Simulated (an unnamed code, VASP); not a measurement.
## CdSe in VASP and in the unnamed code

The input INCAR:

```
SYSTEM = CdSe
  PREC = Accurate
  ENCUT = 400
  EDIFF = 1E-6
  ISMEAR = 0
  SIGMA = 0.05
  LREAL = .FALSE.
  LASPH = .TRUE.
  NELM = 120
  ALGO = Normal
  ISIF = 2
  LWAVE = .FALSE.
  LCHARG = .TRUE.
  LDIPOL = .TRUE.
  IDIPOL = 3
  DIPOL = 0.5 0.5 0.500
  GGA = PS
  LELF = .TRUE.
  LVHAR = .TRUE.
  LVACPOTAV = .TRUE.
  NBANDS = 86
  GGA_COMPAT = .FALSE.
  NELMDL = -8
```

KPOINTS

```
Automatic mesh
0
G
  6 4 1
  0 0 0
```

Contents of POSCAR:

```
CdSe
1.0
    4.3027511750      0.0000000000      0.0000000000
    0.0000000000      7.0188752720      0.0000000000
    0.0000000000      0.0000000000     22.8953735540
Cd Se
8 8
Direct
    0.0000000000      0.0591557362      0.2571761913
    0.5000000000      0.4859571702      0.2769591312
    0.5000000000      0.9950988843      0.3946794270
    0.9999999999      0.4927981542      0.4429233708
    1.0000000000      0.9927981039      0.5570766283
    0.5000000000      0.4950988419      0.6053205672
    0.5000000000      0.9859570804      0.7230408662
    0.0000000000      0.5591556470      0.7428238082
    0.0000000000      0.3948435603      0.2183847312
    0.5000000000      0.8713364609      0.2849902519
    0.5000000000      0.3715379799      0.3882711261
    0.0000000000      0.8692723210      0.4480978963
    0.9999999999      0.3692722796      0.5519021009
    0.5000000000      0.8715379257      0.6117288749
    0.5000000000      0.3713363822      0.7150097484
    0.0000000000      0.8948434726      0.7816152688
```

Input for the unnamed code:

```yaml
crystal:
  lattice:
    - [4.302751175, 0.0, 0.0]
    - [0.0, 7.018875272, 0.0]
    - [0.0, 0.0, 22.895373554]
  atoms:
    - { symbol: Cd, position: [0.0, 0.0591557362, 0.2571761913] }
    - { symbol: Cd, position: [0.5, 0.4859571702, 0.2769591312] }
    - { symbol: Se, position: [0.0, 0.3948435603, 0.2183847312] }
    - { symbol: Se, position: [0.5, 0.8713364609, 0.2849902519] }
    - { symbol: Cd, position: [0.5, 0.9950988843, 0.394679427] }
    - { symbol: Cd, position: [0.9999999999, 0.4927981542, 0.4429233708] }
    - { symbol: Se, position: [0.5, 0.3715379799, 0.3882711261] }
    - { symbol: Se, position: [0.0, 0.869272321, 0.4480978963] }
    - { symbol: Cd, position: [1.0, 0.9927981039, 0.5570766283] }
    - { symbol: Cd, position: [0.5, 0.4950988419, 0.6053205672] }
    - { symbol: Se, position: [0.9999999999, 0.3692722796, 0.5519021009] }
    - { symbol: Se, position: [0.5, 0.8715379257, 0.6117288749] }
    - { symbol: Cd, position: [0.5, 0.9859570804, 0.7230408662] }
    - { symbol: Cd, position: [0.0, 0.559155647, 0.7428238082] }
    - { symbol: Se, position: [0.5, 0.3713363822, 0.7150097484] }
    - { symbol: Se, position: [0.0, 0.8948434726, 0.7816152688] }
basis:
  ecutwfc: 420
kpoints:
  mp_grid: { grid: [6, 4, 1] }
scf:
  occupations: { method: gaussian, width: 0.05 }
  n_extra_bands: 4
hamiltonian:
  xc: pbesol
  pseudopotentials: { kind: paw, paw: { folder: soft_1 } }
output:
  eigenvalues: true
  forces: true
  stress: false
efield:
  axis: 3
  dipole_correction: true
```

Alike in both runs: task single point; functional PBEsol; k mesh 6 × 4 × 1; occupations gaussian, width 0.05 eV; no spin polarisation.

|  | VASP | unnamed code |
| --- | --- | --- |
| version | VASP 6.6.1 | unnamed code |
| potentials or method | VASP PAW PBE potentials, release 64 (Cd, Se) | plane-wave PAW, scalar-relativistic |
| plane-wave cutoff (eV) | 400 | 420 |
| valence electrons in the cell | 144 | 288 |

```csv
,VASP,unnamed code,unnamed code less VASP
gap on the k mesh at the Fermi level (eV),1.01,1.01,-0.002
rms of the force components (eV/Å),0.014,0.001,-0.0136
```

VASP's potentials were made for PBE, not for PBEsol, and the unnamed code warns of the same on its side. VASP's potentials hold 144 valence electrons a cell and the unnamed code's 288, so a difference there can come from the potentials and not from the codes. The unnamed code's warnings: vacuum density over bound.

Time and hardware:

- unnamed code: 41 s of wall time on 4 threads of an Intel Xeon at 2.3 GHz, started by `dft run input.yaml --threads 4 --pin off --max-ram 6144MiB --backend cpu --events-out ev --progress --plain --runs-dir out`.

Each time is that of a single run on a host shared with other jobs, which can slow it. A run may also have computed things that aren't shown. The unnamed code was a development build. These times show the scale of the cost.
